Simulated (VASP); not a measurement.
A run of VASP 6.6.1 is set up as follows.

INCAR

```
PREC = Accurate
ENCUT = 600
EDIFF = 1E-6
ISMEAR = 0
SIGMA = 0.15
LREAL = F
LASPH = T
NELM = 120
ALGO = Normal
ISIF = 2
LWAVE = F
LCHARG = T
GGA = PE
LELF = T
LVHAR = T
NBANDS = 38
GGA_COMPAT = F
```

File KPOINTS:

```
Automatic mesh
0
Gamma
  4 4 1
```

Contents of POSCAR:

```
Y2CdO4
1.0
    3.6769722223      0.0000000000      0.0000000000
   -1.8384861112      3.1843513535      0.0000000000
    0.0000000000      0.0000000000      9.5717547176
Y Cd O
2 1 4
Direct
    0.6666666667      0.3333333333      0.3767432773
    0.3333333333      0.6666666667      0.0261902022
    0.0000000000      0.0000000000      0.7118663545
    0.3333333333      0.6666666667      0.7868151204
    0.3333333333      0.6666666667      0.2651497378
    0.0000000000      0.0000000000      0.4788336101
    0.0000000000      0.0000000000      1.0224017578
```

Potentials or basis: VASP PAW PBE potentials, release 64 (Y_sv, Cd, O).

Launch:

```console
$ cat potpaw_PBE.64/Y_sv/POTCAR potpaw_PBE.64/Cd/POTCAR potpaw_PBE.64/O/POTCAR > POTCAR
$ mpirun -np 1 vasp_std > vasp.out
```

Q: What does it give for the band gap on the k mesh?

A: 1.94 eV.

Q: What does it give for the largest force?

A: 0.033 eV/Å.

Q: What does it give for the pressure?

A: 0.2 GPa.

Stress tensor (GPa, compression positive):
```
0.09 0.00 0.00
0.00 0.09 0.00
0.00 0.00 0.29
```

Caveat: the k points lie up to 0.66 Å⁻¹ apart.

The PBE single point behind this (7 atoms in its input) took 72 s of wall time on one MPI rank of Intel Xeon 8481C. The host was shared with other jobs.
